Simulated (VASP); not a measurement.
# MgO (I4/mmm) in VASP: notebook

Runs on MgO. Level: LDA. Tasks: single point.

All numbers are computed with VASP 6.6.1; they aren't measurements. Logs are shortened: lines on timing, memory, paths and dates and some standing lists are left out, and cuts for length are marked.

### 1 The cell of the first run

Symmetry: I4/mmm, No. 139, tetragonal system. The conventional cell has a = 2.913 Å, b = 2.913 Å, c = 4.186 Å, α = 90.00°, β = 90.00°, γ = 90.00°. Mg (site symmetry 4/mmm) has 6 O at 2.06 to 2.09 Å within 2.7 Å. O (site symmetry 4/mmm) has 6 Mg at 2.06 to 2.09 Å within 2.7 Å.

### 2 Single point, LDA (strained cell)

Contents of INCAR:

```
SYSTEM = MgO
PREC = Accurate
ENCUT = 840
EDIFF = 1E-6
ISMEAR = 0
SIGMA = 0.02
LREAL = .FALSE.
LASPH = .TRUE.
NELM = 120
ALGO = Normal
ISIF = 2
LWAVE = .FALSE.
LCHARG = .TRUE.
GGA = CA
LELF = .TRUE.
LVHAR = .TRUE.
NBANDS = 15
GGA_COMPAT = .FALSE.
```

Contents of KPOINTS:

```
regular mesh
0
G
  8 8 8
  0 0 0
```

Contents of POSCAR:

```
MgO
1.0
    0.0000000000      2.0595237678      2.0929403819
    2.0595237678      0.0000000000      2.0929403819
    2.0595237678      2.0595237678      0.0000000000
Mg O
1 1
Direct
    0.0000000000      0.0000000000      0.0000000000
    0.5000000000      0.5000000000      0.5000000000
```

Potentials or basis: VASP PAW LDA potentials, release 64 (Mg_sv, O).

Command:

```
> cat potpaw_LDA.64/Mg_sv/POTCAR potpaw_LDA.64/O/POTCAR > POTCAR
> mpirun -np 1 vasp_std > vasp.out
```

OUTCAR:

```text
SYSTEM = MgO
   PREC = Accurate
   ENCUT = 840
   EDIFF = 1E-6
   ISMEAR = 0
   LREAL = .FALSE.
   LASPH = .TRUE.
   NELM = 120
   ISIF = 2
   GGA = CA

 ion  position               nearest neighbor table
   1  0.000  0.000  0.000-   2 2.06   2 2.06   2 2.06   2 2.06   2 2.09   2 2.09
   2  0.500  0.500  0.500-   1 2.06   1 2.06   1 2.06   1 2.06   1 2.09   1 2.09

  LATTYP: Found a body centered tetragonal cell.
 ALAT       =     2.9126064445
 C/A-ratio  =     1.4371597549

  Lattice vectors:

 A1 = (  -2.0595237678,   0.0000000000,   2.0929403819)
 A2 = (   2.0595237678,   0.0000000000,   2.0929403819)
 A3 = (   0.0000000000,   2.0595237678,  -2.0929403819)

Analysis of symmetry for initial positions (statically):
=====================================================================
 Subroutine PRICEL returns:
 Original cell was already a primitive cell.

 Routine SETGRP: Setting up the symmetry group for a
 body centered tetragonal supercell.

 Subroutine GETGRP returns: Found 16 space group operations
 (whereof 16 operations were pure point group operations)
 out of a pool of 16 trial point group operations.

The static configuration has the point symmetry D_4h.

Analysis of symmetry for dynamics (positions and initial velocities):
=====================================================================
 Subroutine PRICEL returns:
 Original cell was already a primitive cell.

 Routine SETGRP: Setting up the symmetry group for a
 body centered tetragonal supercell.

 Subroutine GETGRP returns: Found 16 space group operations
 (whereof 16 operations were pure point group operations)
 out of a pool of 16 trial point group operations.

The dynamic configuration has the point symmetry D_4h.

 Subroutine INISYM returns: Found 16 space group operations
 (whereof 16 operations are pure point group operations),
 and found     1 'primitive' translations

----------------------------------------------------------------------------------------

                                     Primitive cell

  volume of cell :      17.7550

  direct lattice vectors                    reciprocal lattice vectors
     0.000000000  2.059523768  2.092940382    -0.242774571  0.242774571  0.238898348
     2.059523768  0.000000000  2.092940382     0.242774571 -0.242774571  0.238898348
     2.059523768  2.059523768  0.000000000     0.242774571  0.242774571 -0.238898348

  length of vectors
     2.936330634  2.936330634  2.912606444     0.418271928  0.418271928  0.418271928

  position of ions in fractional coordinates (direct lattice)
     0.000000000  0.000000000  0.000000000
     0.500000000  0.500000000  0.500000000

  ion indices of the primitive-cell ions
   primitive index   ion index
                 1           1
                 2           2

----------------------------------------------------------------------------------------

 KPOINTS: regular mesh

Automatic generation of k-mesh.
 Grid dimensions read from file:
 generate k-points for:    8    8    8

 Generating k-lattice:

  Cartesian coordinates                     Fractional coordinates (reciprocal lattice)
    -0.030346821  0.030346821  0.029862294     0.125000000  0.000000000  0.000000000
     0.030346821 -0.030346821  0.029862294     0.000000000  0.125000000  0.000000000
     0.030346821  0.030346821 -0.029862294     0.000000000  0.000000000  0.125000000

  Length of vectors
     0.052283991  0.052283991  0.052283991

  Shift w.r.t. Gamma in fractional coordinates (k-lattice)
     0.000000000  0.000000000  0.000000000

 Subroutine IBZKPT returns following result:
 ===========================================

 Found     59 irreducible k-points:

 Following reciprocal coordinates:
            Coordinates               Weight
  0.000000  0.000000  0.000000      1.000000
  0.125000  0.000000  0.000000      8.000000
  0.250000  0.000000  0.000000      8.000000
  0.375000  0.000000  0.000000      8.000000
  0.500000  0.000000  0.000000      4.000000
  0.125000  0.125000  0.000000      2.000000
[... 16 lines left out ...]
  0.250000  0.000000  0.125000     16.000000
  0.375000  0.000000  0.125000     16.000000
 [... further k-points ...]
   k-points           NKPTS =     59   k-points in BZ     NKDIM =     59   number of bands    NBANDS=     15
   number of dos      NEDOS =    301   number of ions     NIONS =      2
   total plane-waves  NPLWV =  21952
   dimension x,y,z NGX =    28 NGY =   28 NGZ =   28
   dimension x,y,z NGXF=    56 NGYF=   56 NGZF=   56
   ions per type =               1   1
   NGX,Y,Z   is equivalent  to a cutoff of  15.85, 15.85, 15.98 a.u.
   NGXF,Y,Z  is equivalent  to a cutoff of  31.71, 31.71, 31.96 a.u.
 SYSTEM =  MgO
   PREC   = accura    normal or accurate (medium, high low for compatibility)
   ISTART =      0    job   : 0-new  1-cont  2-samecut
   ICHARG =      2    charge: 1-file 2-atom 10-const
   ISPIN  =      1    spin polarized calculation?
   LNONCOLLINEAR =      F non collinear calculations
   LSORBIT =      F    spin-orbit coupling
   LASPH  =      T    aspherical Exc in radial PAW
   ENCUT  =  840.0 eV  61.74 Ry    7.86 a.u.   6.94  6.94  6.88*2*pi/ulx,y,z
   NELM   =    120;   NELMIN=  2; NELMDL= -5     # of ELM steps
   EDIFF  = 0.1E-05   stopping-criterion for ELM
   LREAL  =      F    real-space projection
   EDIFFG = 0.1E-04   stopping-criterion for IOM
   NSW    =      0    number of steps for IOM
   IBRION =     -1    ionic relax: 0-MD 1-quasi-New 2-CG
   NFREE  =      0    steps in history (QN), initial steepest desc. (CG)
   ISIF   =      2    stress and relaxation
   ISYM   =      2    0-nonsym 1-usesym 2-fastsym
   POTIM  = 0.5000    time-step for ionic-motion
   TEBEG  =    0.0;   TEEND  =   0.0 temperature during run
   PSTRESS=    0.0 pullay stress
   NELECT =      16.0000    total number of electrons
   NUPDOWN=      -1.0000    fix difference up-down
   EMIN   =  10.00;   EMAX   =-10.00  energy-range for DOS
   EFERMI =   0.00;   METHOD = LEGACY
   ISMEAR =     0;   SIGMA  =   0.02  broadening in eV -4-tet -1-fermi 0-gaus
   EFERMI_NEDOS =   21; number of points for ismear=-14 and -15
   IALGO  =     38    algorithm
   IMIX   =      4    mixing-type and parameters
     AMIX     =   0.40;   BMIX     =  1.00
     AMIX_MAG =   1.60;   BMIX_MAG =  1.00
  volume/ion in A,a.u.               =       8.88        59.91
  Fermi-wavevector in a.u.,A,eV,Ry     =   1.581277  2.988181 34.020518  2.500438
  Thomas-Fermi vector in A             =   2.681377
   LORBIT       =      0    0 simple, 1 ext, 2 COOP (PROOUT), +10 PAW based schemes
   GGA     = CA    functional components
   LHFCALC =     F    Hartree Fock is set to
   AEXX    =    0.0000 exact exchange contribution
   IVDW    =     0    specifies the selected vdW correction
   LEPSILON=     F    determine dielectric tensor
   LRPA    =     F    only Hartree local field effects (RPA)
 non-spin polarized calculation
 Gauss-broadening in eV      SIGMA  =   0.02
  energy-cutoff  :      840.00
  volume of cell :       17.75
 maximum number of plane-waves:       995
   NGX = 13   NGY = 13   NGZ = 13

 number of electron      16.0000001 magnetization

 Free energy of the ion-electron system (eV)
  ---------------------------------------------------
  ext. energy  EPLUGINS =         0.00000000
  ---------------------------------------------------
  free energy    TOTEN  =       -13.22754217 eV

  energy without entropy =      -13.22754217  energy(sigma->0) =      -13.22754217

 E-fermi :   3.3218     XC(G=0): -12.1986

 val. band max:        2.9790896854   @ k =   0.0000   0.0000   0.0000
 cond. band min:       8.1348794177   @ k =   0.0000   0.0000   0.0000
 fundamental gap:      5.1557897323
 Fermi energy:         3.3218087371

 k-point     1 :       0.0000    0.0000    0.0000
  band No.  band energies     occupation
      1     -68.2138      2.00000
      2     -35.6731      2.00000
      3     -35.6660      2.00000
      4     -35.6660      2.00000
      5     -14.2986      2.00000
      6       2.9481      2.00000
      7       2.9481      2.00000
      8       2.9791      2.00000
      9       8.1349      0.00000
     10      18.6484      0.00000
     11      18.8276      0.00000
     12      18.8276      0.00000
     13      22.9328      0.00000
     14      24.3600      0.00000
     15      24.8973      0.00000

 k-point     2 :       0.1250    0.0000    0.0000
  band No.  band energies     occupation
      1     -68.2122      2.00000
      2     -35.6858      2.00000
      3     -35.6719      2.00000
      4     -35.6674      2.00000
      5     -14.1077      2.00000
      6       1.9758      2.00000
      7       2.8375      2.00000
      8       2.8484      2.00000
      9       9.0316      0.00000
     10      17.1022      0.00000
     11      19.0883      0.00000
     12      19.2237      0.00000
     13      23.4960      0.00000
     14      23.9507      0.00000
     15      25.2088      0.00000

 k-point     3 :       0.2500    0.0000    0.0000
  band No.  band energies     occupation
      1     -68.2078      2.00000
      2     -35.7250      2.00000
      3     -35.6769      2.00000
      4     -35.6708      2.00000
      5     -13.6086      2.00000
      6       0.1703      2.00000
      7       2.5713      2.00000
      8       2.5830      2.00000
      9      10.4162      0.00000
     10      15.6384      0.00000
     11      19.6188      0.00000
     12      19.8673      0.00000
     13      23.1973      0.00000
     14      23.4647      0.00000
     15      25.5049      0.00000
[... 343 lines left out ...]
 k-point    23 :       0.2500    0.0000    0.1250
  band No.  band energies     occupation
      1     -68.2081      2.00000
      2     -35.7126      2.00000
      3     -35.6821      2.00000
      4     -35.6754      2.00000
      5     -13.6548      2.00000
      6       0.5846      2.00000
      7       2.4119      2.00000
      8       2.4456      2.00000
      9      10.6003      0.00000
     10      15.1997      0.00000
     11      19.5825      0.00000
     12      19.9131      0.00000
     13      21.2818      0.00000
     14      25.0069      0.00000
     15      27.4906      0.00000

 k-point    24 :       0.3750    0.0000    0.1250
  band No.  band energies     occupation
      1     -68.2038      2.00000
      2     -35.7504      2.00000
      3     -35.6866      2.00000
      4     -35.6799      2.00000
      5     -13.1138      2.00000
      6      -0.8500      2.00000
      7       2.0311      2.00000
      8       2.1869      2.00000
      9      11.5407      0.00000
     10      15.0253      0.00000
     11      18.6919      0.00000
     12      20.0259      0.00000
     13      22.5528      0.00000
     14      25.6992      0.00000
     15      26.9513      0.00000

 [... further k-points ...]

------------------------ aborting loop because EDIFF is reached ----------------------------------------

  FORCE on cell =-STRESS in cart. coord.  units (eV):
  Direction    XX          YY          ZZ          XY          YZ          ZX
  --------------------------------------------------------------------------------------
  -------------------------------------------------------------------------------------
  Total        0.4881493      0.4881493      0.0443680      0.0000000      0.0000000     -0.0000000
  in kB       44.0496847     44.0496847      4.0036828      0.0000000      0.0000000     -0.0000000
  external PRESSURE =      30.7010174 kB  Pullay stress =       0.0000000 kB

 VOLUME and BASIS-vectors are now :
 -----------------------------------------------------------------------------
  energy-cutoff  :      840.00
  volume of cell :       17.75
      direct lattice vectors                 reciprocal lattice vectors
     0.000000000  2.059523768  2.092940382    -0.242774571  0.242774571  0.238898348
     2.059523768  0.000000000  2.092940382     0.242774571 -0.242774571  0.238898348
     2.059523768  2.059523768  0.000000000     0.242774571  0.242774571 -0.238898348

 POSITION                                       TOTAL-FORCE (eV/Angst)
 -----------------------------------------------------------------------------------
      0.00000      0.00000      0.00000         0.000000      0.000000     -0.000000
      2.05952      2.05952      2.09294        -0.000000     -0.000000      0.000000
 -----------------------------------------------------------------------------------
    total drift:                                0.000000      0.000000      0.000000

  FREE ENERGIE OF THE ION-ELECTRON SYSTEM (eV)
  ---------------------------------------------------
  free  energy   TOTEN  =       -13.2275421718 eV

  energy  without entropy=      -13.2275421718  energy(sigma->0) =      -13.22754217
```

Run time: 23 s. Hardware: 1 thread of AMD EPYC 7R13 (Zen 3), shared host; peak memory 0.13 GiB.

Results:

| Property | Result |
| --- | --- |
| Free energy | -13.2275 eV |
| Pressure | 3.1 GPa |
| Band gap on the k mesh | 5.16 eV |

Caveat: the cell differs from its parent crystal (strained cell); the cell stands under pressure.

### 3 Single point, LDA (strained cell)

Contents of INCAR:

```
PREC     = Accurate       # precision mode
ENCUT    = 840            # plane-wave cutoff, eV
EDIFF    = 1E-6           # SCF threshold, eV
ISMEAR   = 0              # smearing method
SIGMA    = 0.02           # smearing width, eV
LREAL    = False          # projectors in reciprocal space
LASPH    = True           # aspherical terms in the spheres
NELM     = 120            # most SCF steps
ALGO     = Normal         # electronic algorithm
ISIF     = 2              # what is computed and relaxed
LWAVE    = False          # write WAVECAR
LCHARG   = True           # write CHGCAR
GGA      = CA             # functional
LELF     = True           # ELF
LVHAR    = True         
NBANDS   = 15             # bands
GGA_COMPAT= False
```

Contents of KPOINTS:

```
regular mesh
0
Gamma
  8 8 8
```

Contents of POSCAR:

```
MgO
1.0
    0.0000000000      2.0595237678      2.0928090004
    2.0595237678      0.0000000000      2.0928090004
    2.0595237678      2.0595237678      0.0000000000
Mg O
1 1
Direct
    0.0000000000      0.0000000000      0.0000000000
    0.5000000000      0.5000000000      0.5000000000
```

Potentials or basis: VASP PAW LDA potentials, release 64 (Mg_sv, O).

Command:

```
> cat potpaw_LDA.64/Mg_sv/POTCAR potpaw_LDA.64/O/POTCAR > POTCAR
> mpirun -np 1 vasp_std > vasp.out
```

OUTCAR:

```text
PREC = Accurate
   ENCUT = 840
   EDIFF = 1E-6
   ISMEAR = 0
   LREAL = False
   LASPH = True
   NELM = 120
   ISIF = 2
   GGA = CA

 ion  position               nearest neighbor table
   1  0.000  0.000  0.000-   2 2.06   2 2.06   2 2.06   2 2.06   2 2.09   2 2.09
   2  0.500  0.500  0.500-   1 2.06   1 2.06   1 2.06   1 2.06   1 2.09   1 2.09

  LATTYP: Found a body centered tetragonal cell.
 ALAT       =     2.9126064445
 C/A-ratio  =     1.4370695391

  Lattice vectors:

 A1 = (  -2.0595237678,   0.0000000000,   2.0928090004)
 A2 = (   2.0595237678,   0.0000000000,   2.0928090004)
 A3 = (   0.0000000000,   2.0595237678,  -2.0928090004)

Analysis of symmetry for initial positions (statically):
=====================================================================
 Subroutine PRICEL returns:
 Original cell was already a primitive cell.

 Routine SETGRP: Setting up the symmetry group for a
 body centered tetragonal supercell.

 Subroutine GETGRP returns: Found 16 space group operations
 (whereof 16 operations were pure point group operations)
 out of a pool of 16 trial point group operations.

The static configuration has the point symmetry D_4h.
[... 175 lines left out ...]
      6       2.9486      2.00000
      7       2.9486      2.00000
      8       2.9795      2.00000
      9       8.1360      0.00000
     10      18.6497      0.00000
     11      18.8282      0.00000
     12      18.8282      0.00000
     13      22.9338      0.00000
     14      24.3621      0.00000
[... 401 lines left out ...]
      2     -35.7497      2.00000
      3     -35.6859      2.00000
      4     -35.6792      2.00000
      5     -13.1136      2.00000
      6      -0.8497      2.00000
      7       2.0315      2.00000
      8       2.1874      2.00000
      9      11.5417      0.00000
     10      15.0263      0.00000
     11      18.6928      0.00000
     12      20.0273      0.00000
     13      22.5539      0.00000
     14      25.7007      0.00000
     15      26.9526      0.00000

 [... further k-points ...]

------------------------ aborting loop because EDIFF is reached ----------------------------------------

  FORCE on cell =-STRESS in cart. coord.  units (eV):
  Direction    XX          YY          ZZ          XY          YZ          ZX
  --------------------------------------------------------------------------------------
  -------------------------------------------------------------------------------------
  Total        0.4887852      0.4887852      0.0465972      0.0000000      0.0000000      0.0000000
  in kB       44.1098355     44.1098355      4.2051098      0.0000000      0.0000000      0.0000000
  external PRESSURE =      30.8082603 kB  Pullay stress =       0.0000000 kB

 VOLUME and BASIS-vectors are now :
 -----------------------------------------------------------------------------
  energy-cutoff  :      840.00
  volume of cell :       17.75
      direct lattice vectors                 reciprocal lattice vectors
     0.000000000  2.059523768  2.092809000    -0.242774571  0.242774571  0.238913346
     2.059523768  0.000000000  2.092809000     0.242774571 -0.242774571  0.238913346
     2.059523768  2.059523768  0.000000000     0.242774571  0.242774571 -0.238913346

 POSITION                                       TOTAL-FORCE (eV/Angst)
 -----------------------------------------------------------------------------------
      0.00000      0.00000      0.00000         0.000000      0.000000     -0.000000
      2.05952      2.05952      2.09281         0.000000      0.000000      0.000000
 -----------------------------------------------------------------------------------
    total drift:                                0.000000      0.000000      0.000000

  FREE ENERGIE OF THE ION-ELECTRON SYSTEM (eV)
  ---------------------------------------------------
  free  energy   TOTEN  =       -13.2275371894 eV

  energy  without entropy=      -13.2275371894  energy(sigma->0) =      -13.22753719
```

OSZICAR:

```text
N       E                     dE             d eps       ncg     rms          rms(c)
DAV:   1     0.158212148985E+03    0.15821E+03   -0.13845E+04  1778   0.180E+03
DAV:   2    -0.940208761548E+01   -0.16761E+03   -0.15843E+03  2078   0.442E+02
DAV:   3    -0.147824605797E+02   -0.53804E+01   -0.53527E+01  2342   0.759E+01
DAV:   4    -0.148641057339E+02   -0.81645E-01   -0.81634E-01  2057   0.909E+00
DAV:   5    -0.148654560738E+02   -0.13503E-02   -0.13503E-02  2274   0.934E-01    0.849E+00
DAV:   6    -0.132915704494E+02    0.15739E+01   -0.24043E+00  1945   0.151E+01    0.273E+00
DAV:   7    -0.132559584453E+02    0.35612E-01   -0.13343E-01  2141   0.337E+00    0.165E+00
DAV:   8    -0.132286465648E+02    0.27312E-01   -0.42408E-02  2176   0.207E+00    0.335E-01
DAV:   9    -0.132275055534E+02    0.11410E-02   -0.34253E-03  1959   0.522E-01    0.759E-02
DAV:  10    -0.132275438341E+02   -0.38281E-04   -0.13300E-04  2239   0.140E-01    0.331E-02
DAV:  11    -0.132275372720E+02    0.65620E-05   -0.10062E-05  2183   0.346E-02    0.434E-03
DAV:  12    -0.132275371894E+02    0.82679E-07   -0.15844E-07  1172   0.547E-03
   1 F= -.13227537E+02 E0= -.13227537E+02  d E =-.283274-132
```

stdout:

```text
POSCAR found type information on POSCAR MgO
 POSCAR found :  2 types and       2 ions
 scaLAPACK will be used
 LDA part: xc-table for (Slater(with rela. corr.)+CA(PZ))
 , standard interpolation
 POSCAR, INCAR and KPOINTS ok, starting setup
 FFT: planning ... GRIDC
 FFT: planning ... GRID_SOFT
 FFT: planning ... GRID
 WAVECAR not read
 entering main loop
```

It took 21 s on 1 thread of AMD EPYC 7R13 (Zen 3), shared host; peak memory 0.12 GiB.

What came out:

| Property | Result |
| --- | --- |
| Free energy | -13.2275 eV |
| Pressure | 3.1 GPa |
| Band gap on the k mesh | 5.16 eV |

Caveat: the cell differs from its parent crystal (strained cell); the cell stands under pressure.
